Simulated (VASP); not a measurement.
# P2W3 (an interface model) in VASP: single point with PBEsol+D4

Aim: the single point of P2W3 (an interface model) with PBEsol+D4.

Program: VASP 6.6.1. These are calculated values, not measurements. Logs are shortened: lines on timing, memory, paths and dates and some standing lists are left out, and cuts for length are marked.

## 1. The cell of the first run

The cell holds layers of an interface, 10 atoms: a = 3.192 Å, b = 4.450 Å, c = 31.443 Å, α = 90.00°, β = 90.00°, γ = 90.00°.

## 2. Single point, PBEsol+D4

INCAR reads:

```
SYSTEM = P2W3
ALGO     = Normal         ! electronic algorithm
DIPOL    = 0.5 0.5 0.490
EDIFF    = 1E-6           ! SCF threshold, eV
ENCUT    = 400            ! plane-wave cutoff, eV
GGA      = PS             ! functional
GGA_COMPAT= .FALSE.      
IDIPOL   = 3            
ISIF     = 2              ! what is computed and relaxed
ISMEAR   = 1              ! smearing method
IVDW     = 13             ! dispersion correction
LASPH    = .TRUE.         ! aspherical terms in the spheres
LCHARG   = .FALSE.        ! write CHGCAR
LDIPOL   = .TRUE.       
LREAL    = .FALSE.        ! projectors in reciprocal space
LWAVE    = .FALSE.        ! write WAVECAR
NBANDS   = 63             ! bands
NELM     = 120            ! most SCF steps
NELMDL   = -8           
PREC     = Accurate       ! precision mode
SIGMA    = 0.1            ! smearing width, eV
```

KPOINTS reads:

```
k-points
0
G
  10 8 1
  0 0 0
```

POSCAR reads:

```
P2W3
1.0
    3.1924731002      0.0000000000      0.0000000000
    0.0000000000      4.4501140185      0.0000000000
    0.0000000000      0.0000000000     31.4434521249
W P
6 4
Direct
    0.0000000000      0.0000000000      0.3498343616
    0.5000000000      0.5000000000      0.3498343616
    0.5000000000      0.9994980278      0.4176412149
    1.0000000000      0.5005019722      0.4176412149
    0.0000000000      1.0048456225      0.4871402076
    0.5000000000      0.4951543775      0.4871402076
    0.5000000000      0.5846139214      0.5636946120
    0.0000000000      0.9153860786      0.5636946120
    0.0000000000      0.0836643232      0.6318496081
    0.5000000000      0.4163356768      0.6318496081
```

Potentials or basis: VASP PAW PBE potentials, release 64 (W_sv, P).

Command:

```bash
$ cat potpaw_PBE.64/W_sv/POTCAR potpaw_PBE.64/P/POTCAR > POTCAR
$ mpirun -np 1 vasp_std > vasp.out
```

OUTCAR:

```text
SYSTEM = P2W3
   EDIFF = 1E-6
   ENCUT = 400
   GGA = PS
   ISIF = 2
   ISMEAR = 1
   IVDW = 13
   LASPH = .TRUE.
   LREAL = .FALSE.
   NELM = 120
   NELMDL = -8
   PREC = Accurate

 ion  position               nearest neighbor table
   1  0.000  0.000  0.350-   3 2.66   3 2.66   2 2.74   2 2.74   2 2.74   2 2.74   4 3.08   4 3.08

   2  0.500  0.500  0.350-   4 2.66   4 2.66   1 2.74   1 2.74   1 2.74   1 2.74   3 3.08   3 3.08

   3  0.500  0.999  0.418-   1 2.66   1 2.66   5 2.71   5 2.71   4 2.73   4 2.73   4 2.74   4 2.74
                             2 3.08   2 3.08   6 3.10   6 3.13
   4  0.000  0.501  0.418-   2 2.66   2 2.66   6 2.71   6 2.71   3 2.73   3 2.73   3 2.74   3 2.74
                             1 3.08   1 3.08   5 3.10   5 3.13
   5  0.000  0.005  0.487-   8 2.44   6 2.70   6 2.70   3 2.71   3 2.71   6 2.77   6 2.77   4 3.10
                             4 3.13
   6  0.500  0.495  0.487-   7 2.44   5 2.70   5 2.70   4 2.71   4 2.71   5 2.77   5 2.77   3 3.10
                             3 3.13
   7  0.500  0.585  0.564-   8 2.17   8 2.17  10 2.27   6 2.44
   8  0.000  0.915  0.564-   7 2.17   7 2.17   9 2.27   5 2.44
   9  0.000  0.084  0.632-  10 2.18  10 2.18   8 2.27
  10  0.500  0.416  0.632-   9 2.18   9 2.18   7 2.27

  LATTYP: Found a simple orthorhombic cell.
 ALAT       =     3.1924731002
 B/A-ratio  =     1.3939393940
 C/A-ratio  =     9.8492457534

  Lattice vectors:

 A1 = (   3.1924731002,   0.0000000000,   0.0000000000)
 A2 = (   0.0000000000,   4.4501140185,   0.0000000000)
 A3 = (   0.0000000000,   0.0000000000,  31.4434521249)

Analysis of symmetry for initial positions (statically):
=====================================================================
 Subroutine PRICEL returns:
 Original cell was already a primitive cell.

 Routine SETGRP: Setting up the symmetry group for a
 simple orthorhombic supercell.

 Subroutine GETGRP returns: Found  4 space group operations
 (whereof  2 operations were pure point group operations)
 out of a pool of  8 trial point group operations.

The static configuration has the point symmetry C_1h.
 The point group associated with its full space group is C_2v.

Analysis of symmetry for dynamics (positions and initial velocities):
=====================================================================
 Subroutine PRICEL returns:
 Original cell was already a primitive cell.

 Routine SETGRP: Setting up the symmetry group for a
 simple orthorhombic supercell.

 Subroutine GETGRP returns: Found  4 space group operations
 (whereof  2 operations were pure point group operations)
 out of a pool of  8 trial point group operations.

The dynamic configuration has the point symmetry C_1h.
 The point group associated with its full space group is C_2v.

 Subroutine INISYM returns: Found  4 space group operations
 (whereof  2 operations are pure point group operations),
 and found     1 'primitive' translations

----------------------------------------------------------------------------------------

                                     Primitive cell

  volume of cell :     446.7130

  direct lattice vectors                    reciprocal lattice vectors
     3.192473100  0.000000000  0.000000000     0.313236782  0.000000000  0.000000000
     0.000000000  4.450114018  0.000000000     0.000000000  0.224713343  0.000000000
     0.000000000  0.000000000 31.443452125     0.000000000  0.000000000  0.031803124

  length of vectors
     3.192473100  4.450114018 31.443452125     0.313236782  0.224713343  0.031803124

  position of ions in fractional coordinates (direct lattice)
     0.000000000  0.000000000  0.349834362
     0.500000000  0.500000000  0.349834362
     0.500000000  0.999498028  0.417641215
     0.000000000  0.500501972  0.417641215
     0.000000000  0.004845622  0.487140208
     0.500000000  0.495154378  0.487140208
     0.500000000  0.584613921  0.563694612
     0.000000000  0.915386079  0.563694612
     0.000000000  0.083664323  0.631849608
     0.500000000  0.416335677  0.631849608

  ion indices of the primitive-cell ions
   primitive index   ion index
                 1           1
                 2           2
                 3           3
                 4           4
                 5           5
                 6           6
                 7           7
                 8           8
                 9           9
                10          10

----------------------------------------------------------------------------------------

 KPOINTS: k-points

Automatic generation of k-mesh.
 Grid dimensions read from file:
 generate k-points for:   10    8    1

 Generating k-lattice:

  Cartesian coordinates                     Fractional coordinates (reciprocal lattice)
     0.031323678  0.000000000  0.000000000     0.100000000  0.000000000  0.000000000
     0.000000000  0.028089168  0.000000000     0.000000000  0.125000000  0.000000000
     0.000000000  0.000000000  0.031803124     0.000000000  0.000000000  1.000000000

  Length of vectors
     0.031323678  0.028089168  0.031803124

  Shift w.r.t. Gamma in fractional coordinates (k-lattice)
     0.000000000  0.000000000  0.000000000

 Subroutine IBZKPT returns following result:
 ===========================================

 Found     30 irreducible k-points:

 Following reciprocal coordinates:
            Coordinates               Weight
  0.000000  0.000000  0.000000      1.000000
  0.100000  0.000000  0.000000      2.000000
  0.200000  0.000000  0.000000      2.000000
  0.300000  0.000000  0.000000      2.000000
  0.400000  0.000000  0.000000      2.000000
  0.500000  0.000000  0.000000      1.000000
[... 16 lines left out ...]
  0.400000  0.375000  0.000000      4.000000
  0.500000  0.375000  0.000000      2.000000
 [... further k-points ...]
   k-points           NKPTS =     30   k-points in BZ     NKDIM =     30   number of bands    NBANDS=     63
   number of dos      NEDOS =    301   number of ions     NIONS =     10
   total plane-waves  NPLWV = 151200
   dimension x,y,z NGX =    24 NGY =   30 NGZ =  210
   dimension x,y,z NGXF=    48 NGYF=   60 NGZF=  420
   ions per type =               6   4
   NGX,Y,Z   is equivalent  to a cutoff of  12.50, 11.21, 11.10 a.u.
   NGXF,Y,Z  is equivalent  to a cutoff of  25.00, 22.41, 22.21 a.u.
 SYSTEM =  P2W3
   PREC   = accura    normal or accurate (medium, high low for compatibility)
   ISTART =      0    job   : 0-new  1-cont  2-samecut
   ICHARG =      2    charge: 1-file 2-atom 10-const
   ISPIN  =      1    spin polarized calculation?
   LNONCOLLINEAR =      F non collinear calculations
   LSORBIT =      F    spin-orbit coupling
   LASPH  =      T    aspherical Exc in radial PAW
   ENCUT  =  400.0 eV  29.40 Ry    5.42 a.u.   5.21  7.26 51.28*2*pi/ulx,y,z
   NELM   =    120;   NELMIN=  2; NELMDL= -8     # of ELM steps
   EDIFF  = 0.1E-05   stopping-criterion for ELM
   LREAL  =      F    real-space projection
   EDIFFG = 0.1E-04   stopping-criterion for IOM
   NSW    =      0    number of steps for IOM
   IBRION =     -1    ionic relax: 0-MD 1-quasi-New 2-CG
   NFREE  =      0    steps in history (QN), initial steepest desc. (CG)
   ISIF   =      2    stress and relaxation
   ISYM   =      2    0-nonsym 1-usesym 2-fastsym
   POTIM  = 0.5000    time-step for ionic-motion
   TEBEG  =    0.0;   TEEND  =   0.0 temperature during run
   PSTRESS=    0.0 pullay stress
   NELECT =     104.0000    total number of electrons
   NUPDOWN=      -1.0000    fix difference up-down
   EMIN   =  10.00;   EMAX   =-10.00  energy-range for DOS
   EFERMI =   0.00;   METHOD = LEGACY
   ISMEAR =     1;   SIGMA  =   0.10  broadening in eV -4-tet -1-fermi 0-gaus
   EFERMI_NEDOS =   21; number of points for ismear=-14 and -15
   IALGO  =     38    algorithm
   IMIX   =      4    mixing-type and parameters
     AMIX     =   0.40;   BMIX     =  1.00
     AMIX_MAG =   1.60;   BMIX_MAG =  1.00
  volume/ion in A,a.u.               =      44.67       301.46
  Fermi-wavevector in a.u.,A,eV,Ry     =   1.007109  1.903160 13.799957  1.014268
  Thomas-Fermi vector in A             =   2.139893
   LORBIT       =      0    0 simple, 1 ext, 2 COOP (PROOUT), +10 PAW based schemes
   GGA     = PS    functional components
   LHFCALC =     F    Hartree Fock is set to
   AEXX    =    0.0000 exact exchange contribution
   IVDW    =    13    specifies the selected vdW correction
   LEPSILON=     F    determine dielectric tensor
   LRPA    =     F    only Hartree local field effects (RPA)
 non-spin polarized calculation
 Methfessel and Paxton  Order N= 1 SIGMA  =   0.10
  energy-cutoff  :      400.00
  volume of cell :      446.71
 maximum number of plane-waves:      8178
 NGX is ok and might be reduce to    24
   NGX = 11   NGY = 15   NGZ =103

 dipolmoment           0.000000      0.000000      0.144150 electrons x Angstroem

 number of electron     103.9999991 magnetization

 dipolmoment           0.000000      0.000000     -0.032386 electrons x Angstroem

 Free energy of the ion-electron system (eV)
  ---------------------------------------------------
  ext. energy  EPLUGINS =         0.00000000
  ---------------------------------------------------
  free energy    TOTEN  =      -101.47371412 eV

  energy without entropy =     -101.46769503  energy(sigma->0) =     -101.47170775

 E-fermi :   0.6219     XC(G=0):  -5.0591

 val. band max:        0.6158203915   @ k =   0.1000   0.2500   0.0000
 cond. band min:       0.6330056725   @ k =   0.2000   0.1250   0.0000
 fundamental gap:      0.0171852810
 Fermi energy:         0.6218999667

 k-point     1 :       0.0000    0.0000    0.0000
  band No.  band energies     occupation
      1     -73.4095      2.00000
      2     -73.2891      2.00000
      3     -73.2772      2.00000
      4     -73.1854      2.00000
      5     -73.1790      2.00000
      6     -73.0700      2.00000
[... 1573 lines left out ...]
     62       3.2835      0.00000
     63       3.7835      0.00000

 [... further k-points ...]

------------------------ aborting loop because EDIFF is reached ----------------------------------------

 vacuum level on the upper side and lower side of the slab       (xc-potential included)        -0.212         0.184

  DFT-D4 for vdW energy calculation

  Edisp (eV):   -2.73910

  FORCE on cell =-STRESS in cart. coord.  units (eV):
  Direction    XX          YY          ZZ          XY          YZ          ZX
  --------------------------------------------------------------------------------------
  -------------------------------------------------------------------------------------
  Total      -7.60834    -4.62396     0.41734     0.00000     0.00000     0.00000
  in kB     -27.28801   -16.58426     1.49684     0.00000     0.00000     0.00000
  external pressure =      -14.13 kB  Pullay stress =        0.00 kB

 VOLUME and BASIS-vectors are now :
 -----------------------------------------------------------------------------
  energy-cutoff  :      400.00
  volume of cell :      446.71
      direct lattice vectors                 reciprocal lattice vectors
     3.192473100  0.000000000  0.000000000     0.313236782  0.000000000  0.000000000
     0.000000000  4.450114018  0.000000000     0.000000000  0.224713343  0.000000000
     0.000000000  0.000000000 31.443452125     0.000000000  0.000000000  0.031803124

 POSITION                                       TOTAL-FORCE (eV/Angst)
 -----------------------------------------------------------------------------------
      0.00000      0.00000     11.00000         0.000000      0.052804     -0.042528
      1.59624      2.22506     11.00000         0.000000     -0.052804     -0.042528
      1.59624      4.44788     13.13208         0.000000      0.000369      0.008296
      0.00000      2.22729     13.13208         0.000000     -0.000369      0.008296
      0.00000      0.02156     15.31737         0.000000     -0.003571      0.003140
      1.59624      2.20349     15.31737         0.000000      0.003571      0.003140
      1.59624      2.60160     17.72450         0.000000      0.029065      0.026137
      0.00000      4.07357     17.72450         0.000000     -0.029065      0.026137
      0.00000      0.37232     19.86753         0.000000      0.033201      0.004955
      1.59624      1.85274     19.86753         0.000000     -0.033201      0.004955
 -----------------------------------------------------------------------------------
    total drift:                                0.000000      0.000000     -0.000337

  FREE ENERGIE OF THE ION-ELECTRON SYSTEM (eV)
  ---------------------------------------------------
  free  energy   TOTEN  =      -104.2128175871 eV

  energy  without entropy=     -104.2067984968  energy(sigma->0) =     -104.21081122

 vacuum level on the upper side and lower side of the slab         5.060         5.427
```

Run time: 18 min. Hardware: 1 thread of Intel Xeon Platinum 8488C (Sapphire Rapids), shared host; peak memory 0.61 GiB.

Results:

```
Free energy                : -104.2128 eV
Largest force              : 0.068 eV/Å
Band gap on the k mesh     : zero (bands 52 and 53 overlap by 1.70 eV)
Dispersion energy per atom : -0.274 eV
```

Forces on the atoms (eV/Å):
```
W    0.000  0.053 -0.043
W    0.000 -0.053 -0.043
W    0.000  0.000  0.008
W    0.000  0.000  0.008
W    0.000 -0.004  0.003
W    0.000  0.004  0.003
P    0.000  0.029  0.026
P    0.000 -0.029  0.026
P    0.000  0.033  0.005
P    0.000 -0.033  0.005
```

Levels at points of the mesh, in eV from the Fermi level:
```csv
k point,band 50,band 51,band 52,band 53,band 54,band 55
"(0.00, 0.00, 0.00)",-0.64,-0.09,0.33,0.73,0.92,1.35
"(0.50, 0.00, 0.00)",-1.36,-1.03,-1.03,-0.70,-0.70,0.89
"(0.00, 0.50, 0.00)",-0.71,-0.62,-0.60,0.02,0.24,0.43
"(0.50, 0.50, 0.00)",-0.43,1.00,1.00,1.75,1.75,1.88
```

Caveat: the PAW data sets were made with another functional, which shifts forces and pressure a little; spin-orbit coupling is left out, which moves the levels of the heavy elements.
